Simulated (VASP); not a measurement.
# NaAu (Fm-3m) in VASP: single point with r2SCAN

Aim: the single point of NaAu with r2SCAN.

All numbers are computed with VASP 6.6.1; they aren't measurements. Logs are shortened: lines on timing, memory, paths and dates and some standing lists are left out, and cuts for length are marked.

## (1) The cell of the first run

It takes space group Fm-3m (No. 225, cubic). Conventional cell: a = 5.413 Å, b = 5.413 Å, c = 5.413 Å, α = 90.00°, β = 90.00°, γ = 90.00°. Within 3.6 Å of Au (site symmetry m-3m) lie 6 Na at 2.71 Å. Na (site symmetry m-3m) has 6 Au at 2.71 Å within 3.6 Å.

## (2) Single point, r2SCAN

Contents of POSCAR:

```
NaAu
1.0
    0.0000000000      2.7062920000      2.7062920000
    2.7062920000      0.0000000000      2.7062920000
    2.7062920000      2.7062920000      0.0000000000
Au Na
1 1
Direct
    0.0000000000      0.0000000000      0.0000000000
    0.5000000000      0.5000000000      0.5000000000
```

Contents of INCAR.step1:

```
ALGO = Normal
EDIFF = 1E-5
ENCUT = 550
GGA = PE
GGA_COMPAT = F
ISMEAR = -1
LASPH = T
LCHARG = F
LREAL = F
LWAVE = T
NBANDS = 16
NELM = 120
PREC = Accurate
SIGMA = 0.1
```

Contents of INCAR.step2:

```
ALGO = Normal
EDIFF = 1E-6
ENCUT = 550
GGA_COMPAT = F
ISIF = 2
ISMEAR = -1
ISTART = 1
LASPH = T
LCHARG = T
LELF = T
LMIXTAU = T
LREAL = F
LVHAR = T
LWAVE = F
METAGGA = R2SCAN
NBANDS = 16
NELM = 120
PREC = Accurate
SIGMA = 0.1
```

Contents of KPOINTS:

```
k-points
0
Gamma
  8 8 8
```

Potentials or basis: VASP PAW PBE potentials, release 64 (Au, Na_pv).

Started as:

```
cat potpaw_PBE.64/Au/POTCAR potpaw_PBE.64/Na_pv/POTCAR > POTCAR
cp INCAR.step1 INCAR
mpirun -np 1 vasp_std > vasp.out
cp INCAR.step2 INCAR
mpirun -np 1 vasp_std > vasp.out
```

OUTCAR:

```text
EDIFF = 1E-6
   ENCUT = 550
   ISIF = 2
   ISMEAR = -1
   ISTART = 1
   LASPH = T
   LREAL = F
   METAGGA = R2SCAN
   NELM = 120
   PREC = Accurate

 ion  position               nearest neighbor table
   1  0.000  0.000  0.000-   2 2.71   2 2.71   2 2.71   2 2.71   2 2.71   2 2.71
   2  0.500  0.500  0.500-   1 2.71   1 2.71   1 2.71   1 2.71   1 2.71   1 2.71

  LATTYP: Found a face centered cubic cell.
 ALAT       =     5.4125840000

  Lattice vectors:

 A1 = (   0.0000000000,   2.7062920000,   2.7062920000)
 A2 = (   2.7062920000,   0.0000000000,   2.7062920000)
 A3 = (   2.7062920000,   2.7062920000,   0.0000000000)

Analysis of symmetry for initial positions (statically):
=====================================================================
 Subroutine PRICEL returns:
 Original cell was already a primitive cell.

 Routine SETGRP: Setting up the symmetry group for a
 face centered cubic supercell.

 Subroutine GETGRP returns: Found 48 space group operations
 (whereof 48 operations were pure point group operations)
 out of a pool of 48 trial point group operations.

The static configuration has the point symmetry O_h .

Analysis of symmetry for dynamics (positions and initial velocities):
=====================================================================
 Subroutine PRICEL returns:
 Original cell was already a primitive cell.

 Routine SETGRP: Setting up the symmetry group for a
 face centered cubic supercell.

 Subroutine GETGRP returns: Found 48 space group operations
 (whereof 48 operations were pure point group operations)
 out of a pool of 48 trial point group operations.

The dynamic configuration has the point symmetry O_h .

 Subroutine INISYM returns: Found 48 space group operations
 (whereof 48 operations are pure point group operations),
 and found     1 'primitive' translations

----------------------------------------------------------------------------------------

                                     Primitive cell

  volume of cell :      39.6419

  direct lattice vectors                    reciprocal lattice vectors
     0.000000000  2.706292000  2.706292000    -0.184754638  0.184754638  0.184754638
     2.706292000  0.000000000  2.706292000     0.184754638 -0.184754638  0.184754638
     2.706292000  2.706292000  0.000000000     0.184754638  0.184754638 -0.184754638

  length of vectors
     3.827274850  3.827274850  3.827274850     0.320004421  0.320004421  0.320004421

  position of ions in fractional coordinates (direct lattice)
     0.000000000  0.000000000  0.000000000
     0.500000000  0.500000000  0.500000000

  ion indices of the primitive-cell ions
   primitive index   ion index
                 1           1
                 2           2

----------------------------------------------------------------------------------------

 KPOINTS: k-points

Automatic generation of k-mesh.
 Grid dimensions read from file:
 generate k-points for:    8    8    8

 Generating k-lattice:

  Cartesian coordinates                     Fractional coordinates (reciprocal lattice)
    -0.023094330  0.023094330  0.023094330     0.125000000  0.000000000  0.000000000
     0.023094330 -0.023094330  0.023094330     0.000000000  0.125000000  0.000000000
     0.023094330  0.023094330 -0.023094330     0.000000000  0.000000000  0.125000000

  Length of vectors
     0.040000553  0.040000553  0.040000553

  Shift w.r.t. Gamma in fractional coordinates (k-lattice)
     0.000000000  0.000000000  0.000000000

 Subroutine IBZKPT returns following result:
 ===========================================

 Found     29 irreducible k-points:

 Following reciprocal coordinates:
            Coordinates               Weight
  0.000000  0.000000  0.000000      1.000000
  0.125000  0.000000  0.000000      8.000000
  0.250000  0.000000  0.000000      8.000000
  0.375000  0.000000  0.000000      8.000000
  0.500000  0.000000  0.000000      4.000000
  0.125000  0.125000  0.000000      6.000000
[... 16 lines left out ...]
  0.500000  0.250000  0.125000     48.000000
 -0.375000  0.250000  0.125000     24.000000
 [... further k-points ...]
   k-points           NKPTS =     29   k-points in BZ     NKDIM =     29   number of bands    NBANDS=     16
   number of dos      NEDOS =    301   number of ions     NIONS =      2
   total plane-waves  NPLWV =  27000
   dimension x,y,z NGX =    30 NGY =   30 NGZ =   30
   dimension x,y,z NGXF=    60 NGYF=   60 NGZF=   60
   ions per type =               1   1
   NGX,Y,Z   is equivalent  to a cutoff of  13.03, 13.03, 13.03 a.u.
   NGXF,Y,Z  is equivalent  to a cutoff of  26.06, 26.06, 26.06 a.u.
 SYSTEM =  unknown system
   PREC   = accura    normal or accurate (medium, high low for compatibility)
   ISTART =      1    job   : 0-new  1-cont  2-samecut
   ICHARG =      0    charge: 1-file 2-atom 10-const
   ISPIN  =      1    spin polarized calculation?
   LNONCOLLINEAR =      F non collinear calculations
   LSORBIT =      F    spin-orbit coupling
   LASPH  =      T    aspherical Exc in radial PAW
   ENCUT  =  550.0 eV  40.42 Ry    6.36 a.u.   7.32  7.32  7.32*2*pi/ulx,y,z
   NELM   =    120;   NELMIN=  2; NELMDL=  0     # of ELM steps
   EDIFF  = 0.1E-05   stopping-criterion for ELM
   LREAL  =      F    real-space projection
   EDIFFG = 0.1E-04   stopping-criterion for IOM
   NSW    =      0    number of steps for IOM
   IBRION =     -1    ionic relax: 0-MD 1-quasi-New 2-CG
   NFREE  =      0    steps in history (QN), initial steepest desc. (CG)
   ISIF   =      2    stress and relaxation
   ISYM   =      2    0-nonsym 1-usesym 2-fastsym
   POTIM  = 0.5000    time-step for ionic-motion
   TEBEG  =    0.0;   TEEND  =   0.0 temperature during run
   PSTRESS=    0.0 pullay stress
   NELECT =      18.0000    total number of electrons
   NUPDOWN=      -1.0000    fix difference up-down
   EMIN   =  10.00;   EMAX   =-10.00  energy-range for DOS
   EFERMI =   0.00;   METHOD = LEGACY
   ISMEAR =    -1;   SIGMA  =   0.10  broadening in eV -4-tet -1-fermi 0-gaus
   EFERMI_NEDOS =   21; number of points for ismear=-14 and -15
   IALGO  =     38    algorithm
   IMIX   =      4    mixing-type and parameters
     AMIX     =   0.40;   BMIX     =  1.00
     AMIX_MAG =   1.60;   BMIX_MAG =  1.00
  volume/ion in A,a.u.               =      19.82       133.76
  Fermi-wavevector in a.u.,A,eV,Ry     =   1.258291  2.377825 21.542046  1.583296
  Thomas-Fermi vector in A             =   2.391908
   LORBIT       =      0    0 simple, 1 ext, 2 COOP (PROOUT), +10 PAW based schemes
   METAGGA = R2SCAN    functional components
   LHFCALC =     F    Hartree Fock is set to
   AEXX    =    0.0000 exact exchange contribution
   IVDW    =     0    specifies the selected vdW correction
   LEPSILON=     F    determine dielectric tensor
   LRPA    =     F    only Hartree local field effects (RPA)
 non-spin polarized calculation
  energy-cutoff  :      550.00
  volume of cell :       39.64
 maximum number of plane-waves:      1211
 NGX is ok and might be reduce to    30

 number of electron      17.9999993 magnetization

 Free energy of the ion-electron system (eV)
  ---------------------------------------------------
  ext. energy  EPLUGINS =         0.00000000
  ---------------------------------------------------
  free energy    TOTEN  =       -54.15171923 eV

  energy without entropy =      -54.15066806  energy(sigma->0) =      -54.15119365

 E-fermi :   3.6439     XC(G=0): -10.5611

 val. band max:        3.2441163515   @ k =   0.5000   0.5000   0.0000
 cond. band min:       3.9044784268   @ k =   0.5000   0.0000   0.0000
 fundamental gap:      0.6603620753
 Fermi energy:         3.6439487607

 k-point     1 :       0.0000    0.0000    0.0000
  band No.  band energies     occupation
      1     -20.3525      2.00000
      2     -20.3525      2.00000
      3     -20.3525      2.00000
      4      -2.0749      2.00000
      5       0.2751      2.00000
      6       0.2751      2.00000
[... 8 lines left out ...]
     15      17.6959      0.00000
     16      17.6959      0.00000

 k-point     2 :       0.1250    0.0000    0.0000
  band No.  band energies     occupation
      1     -20.3587      2.00000
      2     -20.3542      2.00000
      3     -20.3542      2.00000
      4      -1.7965      2.00000
      5       0.2578      2.00000
      6       0.3207      2.00000
[... 8 lines left out ...]
     15      18.2279      0.00000
     16      19.2016      0.00000

 k-point     3 :       0.2500    0.0000    0.0000
  band No.  band energies     occupation
      1     -20.3737      2.00000
      2     -20.3585      2.00000
      3     -20.3585      2.00000
      4      -1.0769      2.00000
      5       0.3330      2.00000
      6       0.3330      2.00000
[... 8 lines left out ...]
     15      18.5362      0.00000
     16      18.5362      0.00000

 k-point     4 :       0.3750    0.0000    0.0000
  band No.  band energies     occupation
      1     -20.3885      2.00000
      2     -20.3627      2.00000
      3     -20.3627      2.00000
      4      -0.5595      2.00000
      5       0.3051      2.00000
      6       0.3051      2.00000
[... 8 lines left out ...]
     15      18.0640      0.00000
     16      18.0641      0.00000
[... 324 lines left out ...]
 k-point    22 :       0.3750    0.2500    0.1250
  band No.  band energies     occupation
      1     -20.3791      2.00000
      2     -20.3613      2.00000
      3     -20.3611      2.00000
      4      -0.5014      2.00000
      5       0.0853      2.00000
      6       0.3079      2.00000
[... 8 lines left out ...]
     15      18.8769      0.00000
     16      19.7294      0.00000

 k-point    23 :       0.5000    0.2500    0.1250
  band No.  band energies     occupation
      1     -20.3849      2.00000
      2     -20.3666      2.00000
      3     -20.3646      2.00000
      4      -0.1252      2.00000
      5       0.2188      2.00000
      6       0.3095      2.00000
[... 8 lines left out ...]
     15      18.7705      0.00000
     16      20.1504      0.00000

 k-point    24 :      -0.3750    0.2500    0.1250
  band No.  band energies     occupation
      1     -20.3869      2.00000
      2     -20.3693      2.00000
      3     -20.3659      2.00000
      4      -0.1067      2.00000
      5       0.1742      2.00000
      6       0.4991      2.00000
[... 8 lines left out ...]
     15      19.8261      0.00000
     16      20.6042      0.00000

 [... further k-points ...]

------------------------ aborting loop because EDIFF is reached ----------------------------------------

  FORCE on cell =-STRESS in cart. coord.  units (eV):
  Direction    XX          YY          ZZ          XY          YZ          ZX
  --------------------------------------------------------------------------------------
  -------------------------------------------------------------------------------------
  Total        2.6401668      2.6401668      2.6401668     -0.0000000      0.0000000      0.0000000
  in kB      106.7057921    106.7057921    106.7057921     -0.0000000      0.0000000      0.0000000
  external PRESSURE =     106.7057921 kB  Pullay stress =       0.0000000 kB

 VOLUME and BASIS-vectors are now :
 -----------------------------------------------------------------------------
  energy-cutoff  :      550.00
  volume of cell :       39.64
      direct lattice vectors                 reciprocal lattice vectors
     0.000000000  2.706292000  2.706292000    -0.184754638  0.184754638  0.184754638
     2.706292000  0.000000000  2.706292000     0.184754638 -0.184754638  0.184754638
     2.706292000  2.706292000  0.000000000     0.184754638  0.184754638 -0.184754638

 POSITION                                       TOTAL-FORCE (eV/Angst)
 -----------------------------------------------------------------------------------
      0.00000      0.00000      0.00000        -0.000000     -0.000000     -0.000000
      2.70629      2.70629      2.70629         0.000000      0.000000      0.000000
 -----------------------------------------------------------------------------------
    total drift:                                0.000000      0.000000      0.000000

  FREE ENERGIE OF THE ION-ELECTRON SYSTEM (eV)
  ---------------------------------------------------
  free  energy   TOTEN  =       -54.1517192343 eV

  energy  without entropy=      -54.1506680649  energy(sigma->0) =      -54.15119365
```

Wall time 2 min (1 thread of Intel Xeon 8481C, shared host); peak memory 0.19 GiB.

What came out:

```yaml
Free_energy: -54.1517 eV
Pressure: 10.7 GPa
Band_gap_on_the_k_mesh: 0.66 eV (least direct gap 1.32 eV)
```

Caveat: the cell stands under pressure; the PAW data sets were made with another functional, which shifts forces and pressure a little; spin-orbit coupling is left out, which moves the levels of the heavy elements.
